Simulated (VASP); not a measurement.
AlRu:

```
Al Ru
1.0
    -2.97641    0.00000   -2.97641
     0.00000   -2.97641   -2.97641
    -2.97641   -2.97641    0.00000
Al Ru
2 2
Direct
  0.02380 0.05122 0.97783
  0.46844 0.46663 0.42153
  0.30135 0.25918 0.32882
  0.70641 0.72296 0.77183
```

```yaml
Program: VASP 6.6.1
Task: relaxation of cell and atoms
Functional: PBEsol
Potentials_or_basis: VASP PAW PBE potentials, release 64 (Al, Ru_pv)
Cutoff: 500 eV
k_mesh: 10 × 10 × 10
Occupations: gaussian, width 0.15 eV
Spin: no spin polarisation
```

At the start: pressure 69.0 GPa; volume 13.18 Å³/atom.

Where does the relaxation end?

Over 22 steps the energy falls by 2630.8 meV/atom; space group P1 (No. 1, to 0.1 Å) before, Pm-3m (No. 221, to 0.1 Å).

Step by step:
| step | energy change (eV) | largest force (eV/Å) | pressure (GPa) | volume (Å³) |
| --- | --- | --- | --- | --- |
| 1 | 0.0000 | 34.3572 | 68.96 | 52.74 |
| 2 | -0.5449 | 8.2295 | -8.50 | 105.05 |
| 3 | -2.0990 | 5.2469 | -12.11 | 98.72 |
| 4 | -3.0179 | 3.9284 | -14.06 | 94.17 |
| 5 | -6.5870 | 3.3871 | -15.35 | 71.93 |
| 6 | -8.6049 | 3.0608 | -11.84 | 61.96 |
| 7 | -9.3811 | 2.7257 | -5.30 | 57.26 |
| 8 | -9.5625 | 2.4797 | 1.05 | 54.97 |
| 9 | -9.5667 | 2.4932 | 3.01 | 54.44 |
| 10 | -9.5674 | 2.4632 | 2.44 | 54.59 |
| 11 | -10.1463 | 1.1622 | -9.68 | 56.26 |
| 12 | -10.1737 | 0.9625 | -11.89 | 56.75 |
| 13 | -10.3406 | 1.2238 | 10.88 | 50.64 |
| 14 | -10.4133 | 0.9190 | 1.51 | 52.63 |
| 15 | -10.5014 | 0.4635 | 1.06 | 52.55 |
| 16 | -10.5122 | 0.2749 | 1.18 | 52.50 |
| 17 | -10.5204 | 0.0884 | -1.57 | 53.14 |
| 18 | -10.5206 | 0.1093 | -1.24 | 53.06 |
| 19 | -10.5227 | 0.0406 | 0.59 | 52.62 |
| 20 | -10.5231 | 0.0266 | 0.05 | 52.74 |
| 21 | -10.5232 | 0.0119 | 0.01 | 52.76 |
| 22 | -10.5232 | 0.0070 | -0.02 | 52.76 |

Final structure:
```
CELL_PARAMETERS angstrom
-2.97658 -0.00092 -2.97775
0.00033 -2.97735 -2.97649
-2.97662 -2.97707 0.00004
ATOMIC_POSITIONS crystal
Al 0.99997 0.00013 0.99990
Al 0.50010 0.49999 0.49997
Ru 0.24993 0.25000 0.25001
Ru 0.75000 0.74989 0.75011
```

Caveat: the PAW data sets were made with another functional, which shifts forces and pressure a little.

Time and hardware: the PBEsol cell relaxation behind this (4 atoms in its input) took 2.1 h of wall time on one MPI rank of Intel Xeon Platinum 8259CL (Skylake/Cascade Lake). Launch command: `mpirun -np 1 vasp_std > vasp.out`. The host was shared, so the time is rough.
